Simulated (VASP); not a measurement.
# H14SO6 in VASP: notebook

Runs on H14SO6. Level: r2SCAN+D3(BJ). Tasks: single point.

Program: VASP 6.6.1. These are calculated values, not measurements. Logs are shortened: lines on timing, memory, paths and dates and some standing lists are left out, and cuts for length are marked.

## 1. The cell of the first run

The cell holds a disordered packing, 21 atoms: a = 6.214 Å, b = 6.214 Å, c = 6.214 Å, α = 90.00°, β = 90.00°, γ = 90.00°.

## 2. Single point, r2SCAN+D3(BJ)

POSCAR

```
H14SO6
1.0
    6.2144650000      0.0000000000      0.0000000000
    0.0000000000      6.2144650000      0.0000000000
    0.0000000000      0.0000000000      6.2144650000
O H S
6 14 1
Direct
    0.0484192927      1.1429946102      0.7055152777
    0.1255458032      0.8082433484      1.0207475623
    0.5986034196      0.1054153495      0.4994476596
    0.4473595072      0.7017015946      0.3624447157
    0.2200350312      0.5457428757      0.6763574982
    0.5755121318      0.3688652201      0.8849192972
   -0.0825815255      1.0941891217      0.6481973911
    0.1035809197      1.0160649388      0.7723432347
    0.0588626696      0.7495898682      1.1345465780
    0.1281043501      0.6858353857      0.9199182874
    0.6728012790      0.0974339706      0.3590333198
    0.5316950051     -0.0321347051      0.5206401516
    0.4182821852      0.7805338030      0.2434803318
    0.5244860177      0.5719880955      0.3341076022
    0.2691623495      0.6030929452      0.5424923948
    0.1190126584      0.4238176577      0.6498548145
    0.5398212075      0.2888422414      0.7673226899
    0.4994154766      0.5086359003      0.8251715956
    0.8118317506      0.3850532588      0.0396977053
    1.0907616343      0.3944989633      0.1033717303
    0.9165390746      0.3751087181      0.2357564167
```

INCAR.step1

```
SYSTEM = H14SO6
PREC = Accurate ; ENCUT = 580
ISMEAR = -1 ; SIGMA = 0.02
LREAL = .False. ; LASPH = .True.
NELM = 120 ; NBANDS = 44
GGA = PE ; ALGO = Normal
EDIFF = 1E-5 ; LWAVE = .True.
LCHARG = .False. ; GGA_COMPAT = .False.
```

INCAR.step2

```
SYSTEM = H14SO6
PREC = Accurate ; ENCUT = 580
EDIFF = 1E-6 ; ISMEAR = -1
SIGMA = 0.02 ; LREAL = .False.
LASPH = .True. ; NELM = 120
ALGO = Normal ; ISIF = 2
LWAVE = .False. ; LCHARG = .True.
METAGGA = R2SCAN ; LMIXTAU = .True.
IVDW = 12 ; VDW_S6 = 1.0
VDW_S8 = 0.78981345 ; VDW_A1 = 0.49484001
VDW_A2 = 5.73083694 ; LELF = .True.
LVHAR = .True. ; NBANDS = 44
ISTART = 1 ; GGA_COMPAT = .False.
```

KPOINTS

```
regular mesh
0
Gamma
  1 1 1
  0 0 0
```

Potentials or basis: VASP PAW PBE potentials, release 64 (O, H, S).

Started as:

```sh
$ cat potpaw_PBE.64/O/POTCAR potpaw_PBE.64/H/POTCAR potpaw_PBE.64/S/POTCAR > POTCAR
$ cp INCAR.step1 INCAR
$ mpirun -np 1 vasp_gam > vasp.out
$ cp INCAR.step2 INCAR
$ mpirun -np 1 vasp_gam > vasp.out
```

OUTCAR:

```text
SYSTEM = H14SO6
   PREC = Accurate
   ENCUT = 580
   EDIFF = 1E-6
   ISMEAR = -1
   LREAL = .False.
   LASPH = .True.
   NELM = 120
   ISIF = 2
   METAGGA = R2SCAN
   IVDW = 12
   ISTART = 1
 IVDW          = 12

 ion  position               nearest neighbor table
   1  0.048  0.143  0.706-   7 0.94   8 0.96
   2  0.126  0.808  0.021-   9 0.90  10 0.99
   3  0.599  0.105  0.499-  12 0.96  11 0.99
   4  0.447  0.702  0.362-  13 0.91  14 0.95
   5  0.220  0.546  0.676-  15 0.96  16 1.00
   6  0.576  0.369  0.885-  17 0.91  18 1.06
   7  0.917  0.094  0.648-   1 0.94
   8  0.104  0.016  0.772-   1 0.96
   9  0.059  0.750  0.135-   2 0.90
  10  0.128  0.686  0.920-   2 0.99
  11  0.673  0.097  0.359-   3 0.99
  12  0.532  0.968  0.521-   3 0.96
  13  0.418  0.781  0.243-   4 0.91
  14  0.524  0.572  0.334-   4 0.95
  15  0.269  0.603  0.542-   5 0.96
  16  0.119  0.424  0.650-   5 1.00
  17  0.540  0.289  0.767-   6 0.91
  18  0.499  0.509  0.825-   6 1.06
  19  0.812  0.385  0.040-  21 1.38
  20  0.091  0.394  0.103-  21 1.37
  21  0.917  0.375  0.236-  20 1.37  19 1.38

  LATTYP: Found a simple cubic cell.
 ALAT       =     6.2144650000

  Lattice vectors:

 A1 = (   6.2144650000,   0.0000000000,   0.0000000000)
 A2 = (   0.0000000000,   6.2144650000,   0.0000000000)
 A3 = (   0.0000000000,   0.0000000000,   6.2144650000)

Analysis of symmetry for initial positions (statically):
=====================================================================
 Subroutine PRICEL returns:
 Original cell was already a primitive cell.

 Routine SETGRP: Setting up the symmetry group for a
 simple cubic supercell.

 Subroutine GETGRP returns: Found  1 space group operations
 (whereof  1 operations were pure point group operations)
 out of a pool of 48 trial point group operations.

The static configuration has the point symmetry C_1 .

Analysis of symmetry for dynamics (positions and initial velocities):
=====================================================================
 Subroutine PRICEL returns:
 Original cell was already a primitive cell.

 Routine SETGRP: Setting up the symmetry group for a
 simple cubic supercell.

 Subroutine GETGRP returns: Found  1 space group operations
 (whereof  1 operations were pure point group operations)
 out of a pool of 48 trial point group operations.

The dynamic configuration has the point symmetry C_1 .

 Subroutine INISYM returns: Found  1 space group operations
 (whereof  1 operations are pure point group operations),
 and found     1 'primitive' translations

----------------------------------------------------------------------------------------

                                     Primitive cell

  volume of cell :     240.0000

  direct lattice vectors                    reciprocal lattice vectors
     6.214465000  0.000000000  0.000000000     0.160914898  0.000000000  0.000000000
     0.000000000  6.214465000  0.000000000     0.000000000  0.160914898  0.000000000
     0.000000000  0.000000000  6.214465000     0.000000000  0.000000000  0.160914898

  length of vectors
     6.214465000  6.214465000  6.214465000     0.160914898  0.160914898  0.160914898

  position of ions in fractional coordinates (direct lattice)
     0.048419293  0.142994610  0.705515278
     0.125545803  0.808243348  0.020747562
     0.598603420  0.105415349  0.499447660
     0.447359507  0.701701595  0.362444716
     0.220035031  0.545742876  0.676357498
     0.575512132  0.368865220  0.884919297
[... 13 lines left out ...]
     0.090761634  0.394498963  0.103371730
     0.916539075  0.375108718  0.235756417

  ion indices of the primitive-cell ions
   primitive index   ion index
                 1           1
                 2           2
                 3           3
                 4           4
                 5           5
                 6           6
[... 13 lines left out ...]
                20          20
                21          21

----------------------------------------------------------------------------------------

 KPOINTS: regular mesh

Automatic generation of k-mesh.
 Grid dimensions read from file:
 generate k-points for:    1    1    1

 Generating k-lattice:

  Cartesian coordinates                     Fractional coordinates (reciprocal lattice)
     0.160914898  0.000000000  0.000000000     1.000000000  0.000000000  0.000000000
     0.000000000  0.160914898  0.000000000     0.000000000  1.000000000  0.000000000
     0.000000000  0.000000000  0.160914898     0.000000000  0.000000000  1.000000000

  Length of vectors
     0.160914898  0.160914898  0.160914898

  Shift w.r.t. Gamma in fractional coordinates (k-lattice)
     0.000000000  0.000000000  0.000000000

 Subroutine IBZKPT returns following result:
 ===========================================

 Found      1 irreducible k-points:

 Following reciprocal coordinates:
            Coordinates               Weight
  0.000000  0.000000  0.000000      1.000000
   k-points           NKPTS =      1   k-points in BZ     NKDIM =      1   number of bands    NBANDS=     44
   number of dos      NEDOS =    301   number of ions     NIONS =     21
   total plane-waves  NPLWV = 125000
   dimension x,y,z NGX =    50 NGY =   50 NGZ =   50
   dimension x,y,z NGXF=   100 NGYF=  100 NGZF=  100
   ions per type =               6  14   1
   NGX,Y,Z   is equivalent  to a cutoff of  13.38, 13.38, 13.38 a.u.
   NGXF,Y,Z  is equivalent  to a cutoff of  26.75, 26.75, 26.75 a.u.
 SYSTEM =  H14SO6
   PREC   = accura    normal or accurate (medium, high low for compatibility)
   ISTART =      1    job   : 0-new  1-cont  2-samecut
   ICHARG =      0    charge: 1-file 2-atom 10-const
   ISPIN  =      1    spin polarized calculation?
   LNONCOLLINEAR =      F non collinear calculations
   LSORBIT =      F    spin-orbit coupling
   LASPH  =      T    aspherical Exc in radial PAW
   ENCUT  =  580.0 eV  42.63 Ry    6.53 a.u.  12.20 12.20 12.20*2*pi/ulx,y,z
   NELM   =    120;   NELMIN=  2; NELMDL=  0     # of ELM steps
   EDIFF  = 0.1E-05   stopping-criterion for ELM
   LREAL  =      F    real-space projection
   EDIFFG = 0.1E-04   stopping-criterion for IOM
   NSW    =      0    number of steps for IOM
   IBRION =     -1    ionic relax: 0-MD 1-quasi-New 2-CG
   NFREE  =      0    steps in history (QN), initial steepest desc. (CG)
   ISIF   =      2    stress and relaxation
   ISYM   =      2    0-nonsym 1-usesym 2-fastsym
   POTIM  = 0.5000    time-step for ionic-motion
   TEBEG  =    0.0;   TEEND  =   0.0 temperature during run
   PSTRESS=    0.0 pullay stress
   NELECT =      56.0000    total number of electrons
   NUPDOWN=      -1.0000    fix difference up-down
   EMIN   =  10.00;   EMAX   =-10.00  energy-range for DOS
   EFERMI =   0.00;   METHOD = LEGACY
   ISMEAR =    -1;   SIGMA  =   0.02  broadening in eV -4-tet -1-fermi 0-gaus
   EFERMI_NEDOS =   21; number of points for ismear=-14 and -15
   IALGO  =     38    algorithm
   IMIX   =      4    mixing-type and parameters
     AMIX     =   0.40;   BMIX     =  1.00
     AMIX_MAG =   1.60;   BMIX_MAG =  1.00
  volume/ion in A,a.u.               =      11.43        77.12
  Fermi-wavevector in a.u.,A,eV,Ry     =   1.007861  1.904580 13.820564  1.015783
  Thomas-Fermi vector in A             =   2.140692
   LORBIT       =      0    0 simple, 1 ext, 2 COOP (PROOUT), +10 PAW based schemes
   METAGGA = R2SCAN    functional components
   LHFCALC =     F    Hartree Fock is set to
   AEXX    =    0.0000 exact exchange contribution
   IVDW    =    12    specifies the selected vdW correction
   LEPSILON=     F    determine dielectric tensor
   LRPA    =     F    only Hartree local field effects (RPA)
 non-spin polarized calculation
  energy-cutoff  :      580.00
  volume of cell :      240.00
 maximum number of plane-waves:      3761
 NGX is ok and might be reduce to    50
   NGX = 25   NGY = 25   NGZ = 25

 number of electron      56.0000003 magnetization

 Free energy of the ion-electron system (eV)
  ---------------------------------------------------
  ext. energy  EPLUGINS =         0.00000000
  ---------------------------------------------------
  free energy    TOTEN  =      -108.52755428 eV

  energy without entropy =     -108.52755428  energy(sigma->0) =     -108.52755428

 E-fermi :  -2.7174     XC(G=0):  -6.8376

 val. band max:       -3.2094904859   @ k =   0.0000   0.0000   0.0000
 cond. band min:       1.3070419217   @ k =   0.0000   0.0000   0.0000
 fundamental gap:      4.5165324077
 Fermi energy:        -2.7173797240

 k-point     1 :       0.0000    0.0000    0.0000
  band No.  band energies     occupation
      1     -24.8411      2.00000
      2     -23.8158      2.00000
      3     -23.6430      2.00000
      4     -23.3919      2.00000
      5     -23.3301      2.00000
      6     -22.9756      2.00000
[... 32 lines left out ...]
     39       7.2075      0.00000
     40       7.7154      0.00000
 [bands above 40 left out]

------------------------ aborting loop because EDIFF is reached ----------------------------------------

 Edisp (eV)   -0.38406

 E8    (eV) :    -0.0616

  FORCE on cell =-STRESS in cart. coord.  units (eV):
  Direction    XX          YY          ZZ          XY          YZ          ZX
  --------------------------------------------------------------------------------------
  -------------------------------------------------------------------------------------
  Total       1.98575     2.03136     6.46652     1.84781    -0.79797     0.29344
  in kB      13.25634    13.56081    43.16882    12.33552    -5.32702     1.95895
  external pressure =       23.33 kB  Pullay stress =        0.00 kB

 VOLUME and BASIS-vectors are now :
 -----------------------------------------------------------------------------
  energy-cutoff  :      580.00
  volume of cell :      240.00
      direct lattice vectors                 reciprocal lattice vectors
     6.214465000  0.000000000  0.000000000     0.160914898  0.000000000  0.000000000
     0.000000000  6.214465000  0.000000000     0.000000000  0.160914898  0.000000000
     0.000000000  0.000000000  6.214465000     0.000000000  0.000000000  0.160914898

 POSITION                                       TOTAL-FORCE (eV/Angst)
 -----------------------------------------------------------------------------------
      0.30090      0.88864      4.38440         0.809440      0.585259      0.053321
      0.78020      5.02280      0.12893         2.238478      1.106614     -3.805143
      3.72000      0.65510      3.10380         0.672956      0.387324     -0.571173
      2.78010      4.36070      2.25240         0.496431     -1.426283      3.684138
      1.36740      3.39150      4.20320        -1.203955     -0.869666      1.008618
      3.57650      2.29230      5.49930        -0.827452      4.834262      1.274048
[... 13 lines left out ...]
      0.56403      2.45160      0.64240         0.063411     -0.335261      0.791938
      5.69580      2.33110      1.46510         0.601256      0.243456     -1.318147
 -----------------------------------------------------------------------------------
    total drift:                               -0.001781     -0.001477     -0.000954

  FREE ENERGIE OF THE ION-ELECTRON SYSTEM (eV)
  ---------------------------------------------------
  free  energy   TOTEN  =      -108.9116094936 eV

  energy  without entropy=     -108.9116094936  energy(sigma->0) =     -108.91160949
```

Run time: 1.7 min. Hardware: 1 thread of Intel Xeon 8481C, shared host; peak memory 0.37 GiB.

What came out:

* Free energy: -108.9116 eV
* Pressure: 2.3 GPa
* Largest force: 5.067 eV/Å
* Dispersion energy per atom: -0.018 eV

Forces in eV/Å, atoms in the order of the input:
```
O    0.809  0.585  0.053
O    2.238  1.107 -3.805
O    0.673  0.387 -0.571
O    0.496 -1.426  3.684
O   -1.204 -0.870  1.009
O   -0.827  4.834  1.274
H   -1.626 -0.140 -0.728
H    0.422 -0.266  0.823
H   -2.305 -1.475  3.883
H    0.387  0.594 -0.319
H   -0.385  0.039  0.881
H   -0.140 -0.438 -0.212
H   -0.850  1.608 -3.559
H    0.387 -0.242 -0.596
H    0.101  0.423 -0.849
H    1.032  0.456  0.274
H   -0.450 -2.713 -2.840
H    1.082 -2.265  1.477
H   -0.506 -0.107  0.649
H    0.063 -0.335  0.792
S    0.601  0.243 -1.318
```

Stress tensor (GPa, compression positive):
```
 1.33  1.23  0.20
 1.23  1.36 -0.53
 0.20 -0.53  4.32
```

Caveat: the k points lie up to 1.01 Å⁻¹ apart, too coarse for converged energies, forces and pressures; the atoms stand as in a frame of molecular dynamics; the PAW data sets were made with another functional, which shifts forces and pressure a little.

## 3. Single point, r2SCAN+D3(BJ)

POSCAR

```
H14SO6
1.0
    6.2144650000      0.0000000000      0.0000000000
    0.0000000000      6.2144650000      0.0000000000
    0.0000000000      0.0000000000      6.2144650000
O H S
6 14 1
Direct
    0.0322151625      1.1407418016      0.7021038818
    0.1477842421      0.7922323161      0.9973988107
    0.6486640443      0.1055118984      0.5258859773
    0.4325231536      0.6871548878      0.3586632156
    0.2201315801      0.5359753414      0.6739276832
    0.5631377761      0.3734673862      0.8985809720
   -0.1092290326      1.0847595087      0.6956351029
    0.1065739368      1.0481352779      0.8020481248
    0.0475664438      0.7088944905      1.0777918936
    0.1699904980      0.7178574503      0.8592855539
    0.7239561249      0.1487014570      0.3916185866
    0.5727604870     -0.0164455025      0.4792367485
    0.3254664722      0.7179057248      0.2259245164
    0.5590183548      0.6608453020      0.2739737049
    0.2551788448      0.5767189935      0.5269962901
    0.1231803542      0.4149834298      0.6991591392
    0.4933168020      0.3288939595      0.7739845667
    0.4812481847      0.5167138281      0.9104725829
    0.8247049424      0.3739984053      0.0434148394
    1.1070784050      0.2764357028      0.1463520995
    0.9231044024      0.3660974839      0.2301243953
```

INCAR.step1

```
PREC     = Accurate       # precision mode
ENCUT    = 580            # plane-wave cutoff, eV
ISMEAR   = -1             # smearing method
SIGMA    = 0.02           # smearing width, eV
LREAL    = F              # projectors in reciprocal space
LASPH    = T              # aspherical terms in the spheres
NELM     = 120            # most SCF steps
NBANDS   = 44             # bands
GGA      = PE             # functional
ALGO     = Normal         # electronic algorithm
EDIFF    = 1E-5           # SCF threshold, eV
LWAVE    = T              # write WAVECAR
LCHARG   = F              # write CHGCAR
GGA_COMPAT= F
```

INCAR.step2

```
PREC     = Accurate       # precision mode
ENCUT    = 580            # plane-wave cutoff, eV
EDIFF    = 1E-6           # SCF threshold, eV
ISMEAR   = -1             # smearing method
SIGMA    = 0.02           # smearing width, eV
LREAL    = F              # projectors in reciprocal space
LASPH    = T              # aspherical terms in the spheres
NELM     = 120            # most SCF steps
ALGO     = Normal         # electronic algorithm
ISIF     = 2              # what is computed and relaxed
LWAVE    = F              # write WAVECAR
LCHARG   = T              # write CHGCAR
METAGGA  = R2SCAN         # meta-GGA
LMIXTAU  = T            
IVDW     = 12             # dispersion correction
VDW_S6   = 1.0          
VDW_S8   = 0.78981345   
VDW_A1   = 0.49484001   
VDW_A2   = 5.73083694   
LELF     = T              # ELF
LVHAR    = T            
NBANDS   = 44             # bands
ISTART   = 1            
GGA_COMPAT= F
```

KPOINTS

```
regular mesh
0
Gamma
  1 1 1
```

Potentials or basis: VASP PAW PBE potentials, release 64 (O, H, S).

Started as:

```sh
$ cat potpaw_PBE.64/O/POTCAR potpaw_PBE.64/H/POTCAR potpaw_PBE.64/S/POTCAR > POTCAR
$ cp INCAR.step1 INCAR
$ mpirun -np 1 vasp_gam > vasp.out
$ cp INCAR.step2 INCAR
$ mpirun -np 1 vasp_gam > vasp.out
```

Run time: 1.7 min. Hardware: 1 thread of Intel Xeon 8481C, shared host; peak memory 0.36 GiB.

It converged, with:

```yaml
Free_energy: -109.3360 eV
Pressure: 0.9 GPa
Largest_force: 3.839 eV/Å
Dispersion_energy_per_atom: -0.018 eV
```

Forces in eV/Å, atoms in the order of the input:
```
O    1.520  0.460  0.418
O    0.975  1.097  0.330
O    0.686  0.883 -0.431
O   -1.996  1.059 -3.103
O   -0.173  0.574  1.023
O   -0.678  3.163  2.048
H   -1.471 -0.178 -0.430
H    0.088 -0.061  0.225
H   -0.817 -0.598  0.267
H    0.032 -0.681 -0.289
H   -0.119  0.164  0.867
H   -1.198 -1.525 -0.194
H    1.504 -0.105  2.092
H    0.631 -0.397  0.233
H    0.006 -0.592  0.116
H   -0.019 -0.288 -0.853
H   -0.596 -1.202 -2.162
H    1.281 -1.980  0.025
H   -0.518 -0.087 -0.966
H   -0.604  0.297  0.337
S    1.464 -0.002  0.447
```

Stress tensor (GPa, compression positive):
```
1.44 2.54 0.45
2.54 0.33 0.71
0.45 0.71 0.93
```

Levels at points of the mesh, in eV from the Fermi level:
```csv
k point,band 25,band 26,band 27,band 28,band 29,band 30,band 31,band 32
"(0.00, 0.00, 0.00)",-1.18,-1.07,-0.97,-0.51,4.40,6.16,7.29,7.99
```

Caveat: the k points lie up to 1.01 Å⁻¹ apart, too coarse for converged energies, forces and pressures; the atoms stand as in a frame of molecular dynamics; the PAW data sets were made with another functional, which shifts forces and pressure a little.

(Part 1 of 2 ends here.)
